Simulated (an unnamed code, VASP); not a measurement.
**CdSn5O in VASP and in the unnamed code**

Contents of INCAR:

```
SYSTEM = CdSn5O
PREC = Accurate
ENCUT = 600
EDIFF = 1E-6
ISMEAR = 0
SIGMA = 0.2
LREAL = .False.
LASPH = .True.
NELM = 80
ALGO = Normal
ISIF = 3
LWAVE = .False.
LCHARG = .False.
GGA = PE
IBRION = 2
NSW = 36
EDIFFG = -0.08
```

Contents of KPOINTS:

```
regular mesh
0
Gamma
  3 3 3
  0 0 0
```

File POSCAR:

```
CdSn5O
1.0
    5.2759283400      0.0000000000      0.0000000000
    0.0000000000      5.2759283400      0.0000000000
    0.0000000000      0.0000000000      7.1945810200
Cd Sn O
1 5 1
Direct
    0.5000000000      0.5000000000      0.0000000000
    0.5000000000      0.0000000000      0.5000000000
    0.0000000000      0.5000000000      0.5000000000
    0.0000000000      0.0000000000      0.7608258800
    0.0000000000      0.0000000000      0.2391741200
    0.5000000000      0.5000000000      0.5000000000
    0.0000000000      0.0000000000      0.5000000000
```

Input for the unnamed code:

```yaml
crystal:
  lattice:
    - [5.27592834, 0.0, 0.0]
    - [0.0, 5.27592834, 0.0]
    - [0.0, 0.0, 7.19458102]
  atoms:
    - { symbol: Cd, position: [0.5, 0.5, 0.0] }
    - { symbol: Sn, position: [0.5, 0.0, 0.5] }
    - { symbol: Sn, position: [0.0, 0.5, 0.5] }
    - { symbol: Sn, position: [0.0, 0.0, 0.76082588] }
    - { symbol: Sn, position: [0.0, 0.0, 0.23917412] }
    - { symbol: Sn, position: [0.5, 0.5, 0.5] }
    - { symbol: O, position: [0.0, 0.0, 0.5] }
basis:
  ecutwfc: 420
kpoints:
  mp_grid: { grid: [3, 3, 3] }
hamiltonian:
  xc: pbe
scf:
  occupations: { method: gaussian, width: 0.2 }
  lower_state_search: "off"
output:
  forces: true
  stress: true
  eigenvalues: true
relax:
  adjacent_minimum: "off"
  f_tol: 0.08
  max_steps: 16
  cell: { stress_tol: 0.8 }
```

Alike in both runs: task relaxation of cell and atoms; functional PBE; k mesh 3 × 3 × 3; occupations gaussian, width 0.2 eV; no spin polarisation.

|  | VASP | unnamed code |
| --- | --- | --- |
| version | VASP 6.6.1 | unnamed code |
| potentials or method | VASP PAW PBE potentials, release 64 (Cd, Sn_d, O), cutoff 600 eV | scalar-relativistic, plane waves, PAW |
| valence electrons in the cell | 88 | 96 |

|  | VASP | unnamed code | unnamed code less VASP |
| --- | --- | --- | --- |
| gap on the k mesh at the Fermi level, each at its own relaxed structure (eV) | none | none | - |
| relaxed volume (Å³/atom) | 33.57 | 32.97 | -0.604 |
| relaxed length of the cell vector where the two differ most in proportion (Å) | 5.706 | 5.661 | -0.0451 |

A gap of «none» marks a metal or a gap that the smearing closes. VASP's potentials hold 88 valence electrons a cell and the unnamed code's 96, so a difference there can come from the potentials and not from the codes.

The k mesh is coarse, so the values compare programs but aren't converged. Noted on VASP's run: the volume moved by over 15 %.

Cost of the runs:

- unnamed code: 83 s of wall time on 1 thread of an Intel Xeon at 2.5 GHz (Skylake/Cascade Lake), started by `dft run input.yaml --threads 1 --pin off --max-ram 2560MiB --backend cpu --events-out ev --progress --plain --runs-dir out`.

Each run was timed once on a host shared with other jobs, which can slow it. The unnamed code's time covers its whole relaxation, of 5 steps. The unnamed code was a development build.
